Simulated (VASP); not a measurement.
## GaAs: single point with r2SCAN

The system is GaAs.

```
Ga As
1.0
    -0.02207    2.81590    2.81590
     2.81590   -0.02207    2.81590
     2.81590    2.81590   -0.02207
Ga As
1 1
Cartesian
  -0.0030 -0.0030 -0.0030
  1.4055 1.4055 1.4055
```

This cell differs from its parent crystal: strained cell.

* Program: VASP 6.6.1
* Task: single point
* Functional: r2SCAN
* Potentials or basis: VASP PAW PBE potentials, release 64 (Ga_d, As)
* Cutoff: 550 eV
* k mesh: 9 × 9 × 9
* Occupations: gaussian, width 0.02 eV
* Spin: no spin polarisation
* Dipole correction: no
* Further INCAR settings: ALGO = Normal; EDIFF = 1e-06; NBANDS = 16

```
Pressure               : 0.6 GPa
Band gap on the k mesh : 0.93 eV
```

Stress tensor (GPa, compression positive):
```
0.61 0.47 0.47
0.47 0.61 0.47
0.47 0.47 0.61
```

Levels at points of the mesh, in eV from the valence-band top:
```csv
k point,band 5,band 6,band 7,band 8,band 9,band 10,band 11,band 12,band 13,band 14
"(0.00, 0.00, 0.00)",-15.21,-13.27,-0.09,-0.09,0.00,0.93,3.94,3.94,4.07,8.19
```

Wall time 120 s on 1 thread of Intel(R) Xeon(R) 6975P-C (Granite Rapids) (shared host), peak memory 0.21 GiB.

Caveat: the cell differs from its parent crystal (strained cell); the PAW data sets were made with another functional, which shifts forces and pressure a little; an odd mesh through Γ misses points on the zone boundary, where band edges can lie.
